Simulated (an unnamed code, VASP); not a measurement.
One calculation of Li3Cl2, two programs

```
Li Cl
1.0
     3.46715    0.06642   -0.00430
    -1.67606    3.04407   -0.08268
    -0.01069   -0.24348    8.76619
Li Cl
3 2
Direct
  0.05109 0.03934 0.00737
  0.31043 0.68114 0.65896
  0.67430 0.33004 0.34814
  0.31623 0.61981 0.16345
  0.64796 0.32968 0.82207
```

Change from the starting cell: anti-A-type sesquioxide type (P-3m1, No. 164); cell x1, atoms moved at random (sigma 0.1 Å) and cell strained at random (1.5 %), then relaxed without symmetry.

Alike in both runs: task relaxation of cell and atoms; functional PBE; k mesh 6 × 6 × 4; occupations gaussian, width 0.1 eV; no spin polarisation.

```csv
,VASP,unnamed code
version,VASP 6.6.1,unnamed code
potentials or method,"VASP PAW PBE potentials, release 64 (Li_sv, Cl)","scalar-relativistic, plane waves, PAW"
plane-wave cutoff (eV),600,420
valence electrons in the cell,23,23
```

```tsv
	VASP	unnamed code	unnamed code less VASP
gap on the k mesh at the Fermi level, each at its own relaxed structure (eV)	none	none	-
relaxed volume (Å³/atom)	19.26	19.30	+0.041
relaxed length of the cell vector where the two differ most in proportion (Å)	3.548	3.554	+0.0064
```

A gap of «none» marks a metal or a gap that the smearing closes.

Noted on VASP's run: the cutoff is under 1.25 times that of the potentials, so the pressure is a little rough.

How long it took:

- unnamed code: 92 s of wall time on 1 thread of an Intel Xeon Platinum 8259CL (Skylake/Cascade Lake), started by `dft run input.yaml --threads 1 --pin off --max-ram 2560MiB --backend cpu --events-out ev --progress --plain --runs-dir out`.

Each run was timed once on a host shared with other jobs, which can slow it. The unnamed code's time covers its whole relaxation, of 6 steps. The unnamed code was a development build.
